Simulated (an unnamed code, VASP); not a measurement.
Au: VASP beside the unnamed code

POSCAR

```
Au
1.0
   -1.6572690000      1.6572690000      1.6572690000
    1.6572690000     -1.6572690000      1.6572690000
    1.6572690000      1.6572690000     -1.6572690000
Au
1
Direct
    0.0000000000      0.0000000000      0.0000000000
```

File INCAR.step1:

```
SYSTEM = Au
PREC = Accurate ; ENCUT = 520
EDIFF = 1E-5 ; ISMEAR = -1
SIGMA = 0.05 ; LREAL = .FALSE.
LASPH = .TRUE. ; NELM = 80
ALGO = Normal ; ISIF = 2
LWAVE = .TRUE. ; LCHARG = .FALSE.
NBANDS = 12 ; GGA = PE
```

The input INCAR.step2:

```
SYSTEM = Au
PREC = Accurate ; ENCUT = 520
EDIFF = 1E-6 ; ISMEAR = -1
SIGMA = 0.05 ; LREAL = .FALSE.
LASPH = .TRUE. ; NELM = 80
ALGO = Normal ; ISIF = 2
LWAVE = .FALSE. ; LCHARG = .FALSE.
METAGGA = R2SCAN ; LHFCALC = .TRUE.
AEXX = 0.1 ; LMIXTAU = .TRUE.
PRECFOCK = Normal ; NBANDS = 12
ISTART = 1
```

Contents of KPOINTS:

```
regular mesh
0
G
  6 6 6
  0 0 0
```

Contents of input:

```
crystal:
  lattice:
    - [-1.657269, 1.657269, 1.657269]
    - [1.657269, -1.657269, 1.657269]
    - [1.657269, 1.657269, -1.657269]
  atoms:
    - { symbol: Au, position: [0.0, 0.0, 0.0] }
hamiltonian:
  xc: r2scanh
  pseudopotentials: { kind: paw }
kpoints:
  mp_grid: { grid: [6, 6, 6] }
scf:
  occupations: { method: fermi_dirac, width: 0.05 }
output:
  forces: true
  stress: true
  eigenvalues: true
  write_density: true
  write_potential: true
  elf: true
  volumetric_format: npy
```

Alike in both runs: task single point; functional r2SCANh; k mesh 6 × 6 × 6; occupations fermi-dirac, width 0.05 eV; no spin polarisation.

|  | VASP | unnamed code |
| --- | --- | --- |
| version | VASP 6.6.1 | unnamed code |
| potentials or method | VASP PAW PBE potentials, release 64 (Au) | unnamed-code PAW |
| plane-wave cutoff (eV) | 520 | 500 |
| valence electrons in the cell | 11 | 19 |

```csv
,VASP,unnamed code,unnamed code less VASP
gap on the k mesh at the Fermi level (eV),none,none,-
pressure (GPa),-5.2,-5.3,-0.13
```

VASP's potentials were made for PBE, not for r2SCANh. A gap of «none» marks a metal or a gap that the smearing closes. The functional is the same, so the differences come from potentials, cutoffs and numerics. VASP's potentials hold 11 valence electrons a cell and the unnamed code's 19, so a difference there can come from the potentials and not from the codes.

The k mesh is coarse, so the values compare programs but aren't converged. Neither program's run includes spin-orbit coupling.

Time and hardware:

|  | VASP | unnamed code |
| --- | --- | --- |
| wall time | not given | 9.4 s |
| run on | 1 core | 2 threads |
| processor | Intel Xeon Platinum 8259CL (Skylake/Cascade Lake) | AMD EPYC 7R13 (Zen 3) |
| GPUs | none | 1 NVIDIA H100 GPU |
| launch command | `mpirun -np 1 vasp_std > vasp.out` | not recorded |

Each run was timed once on a shared host, so it is rough. A run may also have computed things that aren't shown. The unnamed code was a development build. These times show the scale of the cost.
